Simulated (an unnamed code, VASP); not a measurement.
Two plane-wave programs on Ir4Ru

```
Ru Ir
1.0
     2.76603    0.00000    0.00000
    -1.38301    2.39545    0.00000
     0.00000    0.00000   21.78310
Ru Ir
2 8
Direct
  0.33333 0.66667 0.25000
  0.66667 0.33333 0.75000
  0.33333 0.66667 0.65226
  0.33333 0.66667 0.84774
  0.33333 0.66667 0.05033
  0.33333 0.66667 0.44967
  0.66667 0.33333 0.94967
  0.66667 0.33333 0.15226
  0.66667 0.33333 0.34774
  0.66667 0.33333 0.55033
```

Alike in both runs: task relaxation of cell and atoms; functional PBE; k mesh 18 × 18 × 2; occupations gaussian, width 0.1 eV; no spin polarisation.

|  | VASP | unnamed code |
| --- | --- | --- |
| version | VASP 6.6.1 | unnamed code |
| potentials or method | VASP PAW PBE potentials, release 64 (Ru_pv, Ir) | scalar-relativistic, plane waves, PAW |
| plane-wave cutoff (eV) | 600 | 420 |
| valence electrons in the cell | 100 | 168 |

```csv
,VASP,unnamed code,unnamed code less VASP
"gap on the k mesh at the Fermi level, each at its own relaxed structure (eV)",none,none,-
relaxed volume (Å³/atom),14.41,14.39,-0.018
relaxed length of the cell vector where the two differ most in proportion (Å),22.075,22.065,-0.0102
```

A gap of «none» marks a metal or a gap that the smearing closes. VASP's potentials hold 100 valence electrons a cell and the unnamed code's 168, so a difference there can come from the potentials and not from the codes.

Spin-orbit coupling is off throughout.

Time and hardware:

- unnamed code: 7.7 min of wall time on 1 thread of an Intel Xeon at 2.7 GHz, started by `dft run input.yaml --threads 1 --pin off --max-ram 2560MiB --backend cpu --events-out ev --progress --plain --runs-dir out`.

Each run was timed once on a host shared with other jobs, which can slow it. The unnamed code's time covers its whole relaxation, of 6 steps. The unnamed code was a development build. These times show the scale of the cost.
